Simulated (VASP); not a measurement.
# SnTe2 (P6_3mc) in VASP: notebook

SnTe2 is run at these levels: PBE+D3(BJ); tasks: single point.

Program: VASP 6.6.1. These are calculated values, not measurements. Logs are shortened: lines on timing, memory, paths and dates and some standing lists are left out, and cuts for length are marked.

## 1. The cell of the first run

The structure is hexagonal, space group P6_3mc (No. 186). The conventional cell has a = 4.191 Å, b = 4.191 Å, c = 12.016 Å, α = 90.00°, β = 90.00°, γ = 120.00°. Sn (site symmetry 3m) has 6 Te at 2.99 to 3.02 Å within 3.9 Å. Te (site symmetry 3m) has 3 Sn at 2.99 Å and 3 Te at 3.44 Å within 3.9 Å. Within 4.0 Å of Te (site symmetry 3m) lie 3 Sn at 3.02 Å and 3 Te at 3.44 Å.

## 2. Single point, PBE+D3(BJ)

INCAR

```
  ALGO = Normal
  EDIFF = 1E-6
  ENCUT = 520
  GGA = PE
  ISIF = 2
  ISMEAR = 0
  IVDW = 12
  LASPH = T
  LCHARG = F
  LREAL = F
  LWAVE = F
  NBANDS = 35
  NELM = 60
  PREC = Accurate
  SIGMA = 0.1
```

KPOINTS

```
k-points
0
Gamma
  6 6 2
```

POSCAR

```
SnTe2
1.0
    4.1910939000      0.0000000000      0.0000000000
   -2.0955470000      3.6295938000      0.0000000000
    0.0000000000      0.0000000000     12.0158787000
Sn Te
2 4
Direct
    0.3333333000      0.6666667000      0.1202110000
    0.6666667000      0.3333333000      0.6202110000
    0.6666667000      0.3333333000      0.9743190000
    0.0000000000      0.0000000000      0.2712600000
    0.3333333000      0.6666667000      0.4743190000
    0.0000000000      0.0000000000      0.7712600000
```

Potentials or basis: VASP PAW PBE potentials, release 64 (Sn_d, Te).

Launch:

```sh
cat potpaw_PBE.64/Sn_d/POTCAR potpaw_PBE.64/Te/POTCAR > POTCAR
mpirun -np 1 vasp_std > vasp.out
```

OUTCAR:

```text
EDIFF = 1E-6
   ENCUT = 520
   GGA = PE
   ISIF = 2
   ISMEAR = 0
   IVDW = 12
   LASPH = T
   LREAL = F
   NELM = 60
   PREC = Accurate
 IVDW          = 12

 ion  position               nearest neighbor table
   1  0.333  0.667  0.120-   3 2.99   3 2.99   3 2.99   4 3.02   4 3.02   4 3.02
   2  0.667  0.333  0.620-   5 2.99   5 2.99   5 2.99   6 3.02   6 3.02   6 3.02
   3  0.667  0.333  0.974-   1 2.99   1 2.99   1 2.99   6 3.44   6 3.44   6 3.44
   4  0.000  0.000  0.271-   1 3.02   1 3.02   1 3.02   5 3.44   5 3.44   5 3.44
   5  0.333  0.667  0.474-   2 2.99   2 2.99   2 2.99   4 3.44   4 3.44   4 3.44
   6  0.000  0.000  0.771-   2 3.02   2 3.02   2 3.02   3 3.44   3 3.44   3 3.44

  LATTYP: Found a hexagonal cell.
 ALAT       =     4.1910939000
 C/A-ratio  =     2.8670029798

  Lattice vectors:

 A1 = (   4.1910939000,   0.0000000000,   0.0000000000)
 A2 = (  -2.0955470000,   3.6295938000,   0.0000000000)
 A3 = (   0.0000000000,   0.0000000000,  12.0158787000)

Analysis of symmetry for initial positions (statically):
=====================================================================
 Subroutine PRICEL returns:
 Original cell was already a primitive cell.

 Routine SETGRP: Setting up the symmetry group for a
 hexagonal supercell.

 Subroutine GETGRP returns: Found 12 space group operations
 (whereof  6 operations were pure point group operations)
 out of a pool of 24 trial point group operations.

The static configuration has the point symmetry C_3v.
 The point group associated with its full space group is C_6v.

Analysis of symmetry for dynamics (positions and initial velocities):
=====================================================================
 Subroutine PRICEL returns:
 Original cell was already a primitive cell.

 Routine SETGRP: Setting up the symmetry group for a
 hexagonal supercell.

 Subroutine GETGRP returns: Found 12 space group operations
 (whereof  6 operations were pure point group operations)
 out of a pool of 24 trial point group operations.

The dynamic configuration has the point symmetry C_3v.
 The point group associated with its full space group is C_6v.

 Subroutine INISYM returns: Found 12 space group operations
 (whereof  6 operations are pure point group operations),
 and found     1 'primitive' translations

----------------------------------------------------------------------------------------

                                     Primitive cell

  volume of cell :     182.7852

  direct lattice vectors                    reciprocal lattice vectors
     4.191093900  0.000000000  0.000000000     0.238601192  0.137756465  0.000000000
    -2.095547000  3.629593800  0.000000000     0.000000000  0.275512924  0.000000000
     0.000000000  0.000000000 12.015878700     0.000000000  0.000000000  0.083223210

  length of vectors
     4.191093900  4.191093936 12.015878700     0.275512926  0.275512924  0.083223210

  position of ions in fractional coordinates (direct lattice)
     0.333333300  0.666666700  0.120211000
     0.666666700  0.333333300  0.620211000
     0.666666700  0.333333300  0.974319000
     0.000000000  0.000000000  0.271260000
     0.333333300  0.666666700  0.474319000
     0.000000000  0.000000000  0.771260000

  ion indices of the primitive-cell ions
   primitive index   ion index
                 1           1
                 2           2
                 3           3
                 4           4
                 5           5
                 6           6

----------------------------------------------------------------------------------------

 KPOINTS: k-points

Automatic generation of k-mesh.
 Grid dimensions read from file:
 generate k-points for:    6    6    2

 Generating k-lattice:

  Cartesian coordinates                     Fractional coordinates (reciprocal lattice)
     0.039766865  0.022959411  0.000000000     0.166666667  0.000000000  0.000000000
     0.000000000  0.045918821  0.000000000     0.000000000  0.166666667  0.000000000
     0.000000000  0.000000000  0.041611605     0.000000000  0.000000000  0.500000000

  Length of vectors
     0.045918821  0.045918821  0.041611605

  Shift w.r.t. Gamma in fractional coordinates (k-lattice)
     0.000000000  0.000000000  0.000000000

 Subroutine IBZKPT returns following result:
 ===========================================

 Found     14 irreducible k-points:

 Following reciprocal coordinates:
            Coordinates               Weight
  0.000000  0.000000  0.000000      1.000000
  0.166667 -0.000000  0.000000      6.000000
  0.333333  0.000000  0.000000      6.000000
  0.500000  0.000000  0.000000      3.000000
  0.166667  0.166667  0.000000      6.000000
  0.333333  0.166667  0.000000     12.000000
  0.333333  0.333333  0.000000      2.000000
  0.000000  0.000000  0.500000      1.000000
  0.166667 -0.000000  0.500000      6.000000
  0.333333  0.000000  0.500000      6.000000
  0.500000  0.000000  0.500000      3.000000
  0.166667  0.166667  0.500000      6.000000
  0.333333  0.166667  0.500000     12.000000
  0.333333  0.333333  0.500000      2.000000
   k-points           NKPTS =     14   k-points in BZ     NKDIM =     14   number of bands    NBANDS=     35
   number of dos      NEDOS =    301   number of ions     NIONS =      6
   total plane-waves  NPLWV =  92160
   dimension x,y,z NGX =    32 NGY =   32 NGZ =   90
   dimension x,y,z NGXF=    64 NGYF=   64 NGZF=  180
   ions per type =               2   4
   NGX,Y,Z   is equivalent  to a cutoff of  12.69, 12.69, 12.45 a.u.
   NGXF,Y,Z  is equivalent  to a cutoff of  25.39, 25.39, 24.90 a.u.
 SYSTEM =  unknown system
   PREC   = accura    normal or accurate (medium, high low for compatibility)
   ISTART =      0    job   : 0-new  1-cont  2-samecut
   ICHARG =      2    charge: 1-file 2-atom 10-const
   ISPIN  =      1    spin polarized calculation?
   LNONCOLLINEAR =      F non collinear calculations
   LSORBIT =      F    spin-orbit coupling
   LASPH  =      T    aspherical Exc in radial PAW
   ENCUT  =  520.0 eV  38.22 Ry    6.18 a.u.   7.79  7.79 22.34*2*pi/ulx,y,z
   NELM   =     60;   NELMIN=  2; NELMDL= -5     # of ELM steps
   EDIFF  = 0.1E-05   stopping-criterion for ELM
   LREAL  =      F    real-space projection
   EDIFFG = 0.1E-04   stopping-criterion for IOM
   NSW    =      0    number of steps for IOM
   IBRION =     -1    ionic relax: 0-MD 1-quasi-New 2-CG
   NFREE  =      0    steps in history (QN), initial steepest desc. (CG)
   ISIF   =      2    stress and relaxation
   ISYM   =      2    0-nonsym 1-usesym 2-fastsym
   POTIM  = 0.5000    time-step for ionic-motion
   TEBEG  =    0.0;   TEEND  =   0.0 temperature during run
   PSTRESS=    0.0 pullay stress
   NELECT =      52.0000    total number of electrons
   NUPDOWN=      -1.0000    fix difference up-down
   EMIN   =  10.00;   EMAX   =-10.00  energy-range for DOS
   EFERMI =   0.00;   METHOD = LEGACY
   ISMEAR =     0;   SIGMA  =   0.10  broadening in eV -4-tet -1-fermi 0-gaus
   EFERMI_NEDOS =   21; number of points for ismear=-14 and -15
   IALGO  =     38    algorithm
   IMIX   =      4    mixing-type and parameters
     AMIX     =   0.40;   BMIX     =  1.00
     AMIX_MAG =   1.60;   BMIX_MAG =  1.00
  volume/ion in A,a.u.               =      30.46       205.58
  Fermi-wavevector in a.u.,A,eV,Ry     =   1.076702  2.034672 15.773068  1.159288
  Thomas-Fermi vector in A             =   2.212594
   LORBIT       =      0    0 simple, 1 ext, 2 COOP (PROOUT), +10 PAW based schemes
   GGA     = PE    functional components
   LHFCALC =     F    Hartree Fock is set to
   AEXX    =    0.0000 exact exchange contribution
   IVDW    =    12    specifies the selected vdW correction
   LEPSILON=     F    determine dielectric tensor
   LRPA    =     F    only Hartree local field effects (RPA)
 non-spin polarized calculation
 Gauss-broadening in eV      SIGMA  =   0.10
  energy-cutoff  :      520.00
  volume of cell :      182.79
 maximum number of plane-waves:      4962
 NGX is ok and might be reduce to    32
   NGX = 15   NGY = 15   NGZ = 45

 number of electron      51.9999991 magnetization

 Free energy of the ion-electron system (eV)
  ---------------------------------------------------
  ext. energy  EPLUGINS =         0.00000000
  ---------------------------------------------------
  free energy    TOTEN  =       -20.76028504 eV

  energy without entropy =      -20.73143014  energy(sigma->0) =      -20.74585759

 E-fermi :   6.7802     XC(G=0):  -9.5949

 val. band max:        6.7712634819   @ k =   0.1667   0.1667   0.5000
 cond. band min:       6.7902294494   @ k =   0.1667   0.1667   0.0000
 fundamental gap:      0.0189659674
 Fermi energy:         6.7801636795

 k-point     1 :       0.0000    0.0000    0.0000
  band No.  band energies     occupation
      1     -14.8357      2.00000
      2     -14.8357      2.00000
      3     -14.8356      2.00000
      4     -14.8356      2.00000
      5     -14.8174      2.00000
      6     -14.8172      2.00000
[... 27 lines left out ...]
     34       9.7043      0.00000
     35      11.2771      0.00000

 k-point     2 :       0.1667   -0.0000    0.0000
  band No.  band energies     occupation
      1     -14.8398      2.00000
      2     -14.8398      2.00000
      3     -14.8333      2.00000
      4     -14.8332      2.00000
      5     -14.8155      2.00000
      6     -14.8154      2.00000
[... 27 lines left out ...]
     34      10.8772      0.00000
     35      11.2425      0.00000

 k-point     3 :       0.3333    0.0000    0.0000
  band No.  band energies     occupation
      1     -14.8489      2.00000
      2     -14.8488      2.00000
      3     -14.8304      2.00000
      4     -14.8303      2.00000
      5     -14.8177      2.00000
      6     -14.8176      2.00000
[... 27 lines left out ...]
     34      11.2013      0.00000
     35      11.6512      0.00000

 k-point     4 :       0.5000    0.0000    0.0000
  band No.  band energies     occupation
      1     -14.8537      2.00000
      2     -14.8535      2.00000
      3     -14.8298      2.00000
      4     -14.8297      2.00000
      5     -14.8191      2.00000
      6     -14.8191      2.00000
[... 27 lines left out ...]
     34      10.7889      0.00000
     35      11.5607      0.00000

 k-point     5 :       0.1667    0.1667    0.0000
  band No.  band energies     occupation
      1     -14.8447      2.00000
      2     -14.8446      2.00000
      3     -14.8327      2.00000
      4     -14.8326      2.00000
      5     -14.8145      2.00000
      6     -14.8145      2.00000
[... 258 lines left out ...]
 k-point    12 :       0.1667    0.1667    0.5000
  band No.  band energies     occupation
      1     -14.8446      2.00000
      2     -14.8446      2.00000
      3     -14.8326      2.00000
      4     -14.8326      2.00000
      5     -14.8145      2.00000
      6     -14.8145      2.00000
[... 27 lines left out ...]
     34      11.1215      0.00000
     35      11.8821      0.00000

 k-point    13 :       0.3333    0.1667    0.5000
  band No.  band energies     occupation
      1     -14.8491      2.00000
      2     -14.8491      2.00000
      3     -14.8335      2.00000
      4     -14.8335      2.00000
      5     -14.8157      2.00000
      6     -14.8157      2.00000
[... 27 lines left out ...]
     34      11.5022      0.00000
     35      12.1657      0.00000

 k-point    14 :       0.3333    0.3333    0.5000
  band No.  band energies     occupation
      1     -14.8426      2.00000
      2     -14.8426      2.00000
      3     -14.8412      2.00000
      4     -14.8412      2.00000
      5     -14.8093      2.00000
      6     -14.8093      2.00000
[... 27 lines left out ...]
     34      11.5323      0.00000
     35      13.4451      0.00000

------------------------ aborting loop because EDIFF is reached ----------------------------------------

 Edisp (eV)   -2.60580

 E8    (eV) :    -1.2161

  FORCE on cell =-STRESS in cart. coord.  units (eV):
  Direction    XX          YY          ZZ          XY          YZ          ZX
  --------------------------------------------------------------------------------------
  -------------------------------------------------------------------------------------
  Total       0.45284     0.45284    -0.50516    -0.00000    -0.00000     0.00000
  in kB       3.96933     3.96934    -4.42789    -0.00000    -0.00000     0.00000
  external pressure =        1.17 kB  Pullay stress =        0.00 kB

 VOLUME and BASIS-vectors are now :
 -----------------------------------------------------------------------------
  energy-cutoff  :      520.00
  volume of cell :      182.79
      direct lattice vectors                 reciprocal lattice vectors
     4.191093900  0.000000000  0.000000000     0.238601192  0.137756465  0.000000000
    -2.095547000  3.629593800  0.000000000     0.000000000  0.275512924  0.000000000
     0.000000000  0.000000000 12.015878700     0.000000000  0.000000000  0.083223210

 POSITION                                       TOTAL-FORCE (eV/Angst)
 -----------------------------------------------------------------------------------
     -0.00000      2.41973      1.44444         0.000000     -0.000000     -0.012369
      2.09555      1.20986      7.45238        -0.000000      0.000000     -0.012369
      2.09555      1.20986     11.70730        -0.000000      0.000000      0.020249
      0.00000      0.00000      3.25943        -0.000000      0.000000     -0.007879
     -0.00000      2.41973      5.69936         0.000000     -0.000000      0.020249
      0.00000      0.00000      9.26737        -0.000000     -0.000000     -0.007879
 -----------------------------------------------------------------------------------
    total drift:                               -0.000208      0.000120      0.002153

  FREE ENERGIE OF THE ION-ELECTRON SYSTEM (eV)
  ---------------------------------------------------
  free  energy   TOTEN  =       -23.3660837933 eV

  energy  without entropy=      -23.3372288975  energy(sigma->0) =      -23.35165635
```

It took 70 s on 1 thread of Intel Xeon Platinum 8488C (Sapphire Rapids), shared host; peak memory 0.33 GiB.

Results:

```yaml
Free_energy: -23.3661 eV
Pressure: 0.1 GPa
Largest_force: 0.020 eV/Å
Band_gap_on_the_k_mesh: zero (bands 26 and 27 overlap by 0.26 eV)
Dispersion_energy_per_atom: -0.434 eV
```

Forces in eV/Å, atoms in the order of the input:
```
Sn   0.000  0.000 -0.012
Sn   0.000  0.000 -0.012
Te   0.000  0.000  0.020
Te   0.000  0.000 -0.008
Te   0.000  0.000  0.020
Te   0.000  0.000 -0.008
```

Stress tensor (GPa, compression positive):
```
 0.40  0.00  0.00
 0.00  0.40  0.00
 0.00  0.00 -0.44
```

Levels at points of the mesh, in eV from the Fermi level:
```
           k point  band 24  band 25  band 26  band 27  band 28  band 29
(0.00, 0.00, 0.00)    -0.33    -0.30    -0.30    -0.13     1.81     2.23
(0.50, 0.00, 0.00)    -1.44    -0.87    -0.47    -0.19     0.03     2.57
(0.00, 0.00, 0.50)    -0.51    -0.51    -0.51     1.04     1.04     2.48
(0.50, 0.00, 0.50)    -2.10    -0.95    -0.95     0.33     0.33     2.39
```

Caveat: semilocal functionals underestimate gaps, and a narrow one can read as zero; spin-orbit coupling is left out, which moves the levels of the heavy elements.

## 3. Single point, PBE+D3(BJ)

INCAR

```
SYSTEM = SnTe2
ALGO = Normal ; EDIFF = 1E-7
ENCUT = 520 ; GGA = PE
ISIF = 2 ; ISMEAR = 0
IVDW = 12 ; LASPH = .TRUE.
LCHARG = .FALSE. ; LREAL = .FALSE.
LWAVE = .FALSE. ; NBANDS = 35
NELM = 60 ; PREC = Accurate
SIGMA = 0.1
```

KPOINTS

```
k-points
0
G
  12 12 4
  0 0 0
```

POSCAR

```
SnTe2
1.0
    4.1910939075      0.0000000289      0.0000000000
   -2.0955469787      3.6295937791      0.0000000000
    0.0000000000      0.0000000000     12.0158787000
Sn Te
2 4
Direct
    0.3333333333      0.6666666667      0.1202110000
    0.6666666667      0.3333333333      0.6202110000
    0.6666666667      0.3333333333      0.9743190000
    0.0000000000      0.0000000000      0.2712600000
    0.3333333333      0.6666666667      0.4743190000
    0.0000000000      0.0000000000      0.7712600000
```

Potentials or basis: VASP PAW PBE potentials, release 64 (Sn_d, Te).

Launch:

```sh
cat potpaw_PBE.64/Sn_d/POTCAR potpaw_PBE.64/Te/POTCAR > POTCAR
mpirun -np 1 vasp_std > vasp.out
```

Wall time 4.8 min (1 thread of Intel Xeon Platinum 8488C (Sapphire Rapids), shared host); peak memory 0.49 GiB.

It converged, with:

| Property | Result |
| --- | --- |
| Free energy | -23.4226 eV |
| Pressure | 0.0 GPa |
| Largest force | 0.013 eV/Å |
| Band gap on the k mesh | zero (bands 26 and 27 overlap by 0.62 eV) |
| Dispersion energy per atom | -0.434 eV |

Forces in eV/Å, atoms in the order of the input:
```
Sn   0.000  0.000  0.000
Sn   0.000  0.000  0.000
Te   0.000  0.000 -0.013
Te   0.000  0.000  0.013
Te   0.000  0.000 -0.013
Te   0.000  0.000  0.013
```

Levels at points of the mesh, in eV from the Fermi level:
| k point | band 22 | band 23 | band 24 | band 25 | band 26 | band 27 | band 28 | band 29 | band 30 | band 31 |
| --- | --- | --- | --- | --- | --- | --- | --- | --- | --- | --- |
| (0.00, 0.00, 0.00) | -0.76 | -0.76 | -0.29 | -0.26 | -0.26 | -0.10 | 1.84 | 2.26 | 2.46 | 2.46 |
| (0.50, 0.00, 0.00) | -2.23 | -1.84 | -1.41 | -0.84 | -0.44 | -0.15 | 0.06 | 2.61 | 2.83 | 3.24 |
| (0.00, 0.00, 0.50) | -1.30 | -0.48 | -0.48 | -0.48 | -0.48 | 1.07 | 1.07 | 2.52 | 2.52 | 2.72 |
| (0.50, 0.00, 0.50) | -2.78 | -2.07 | -2.07 | -0.92 | -0.92 | 0.36 | 0.36 | 2.42 | 2.42 | 3.81 |

Caveat: semilocal functionals underestimate gaps, and a narrow one can read as zero; spin-orbit coupling is left out, which moves the levels of the heavy elements.

The gap in the log of VASP goes by the Fermi energy; the results here count the filled bands.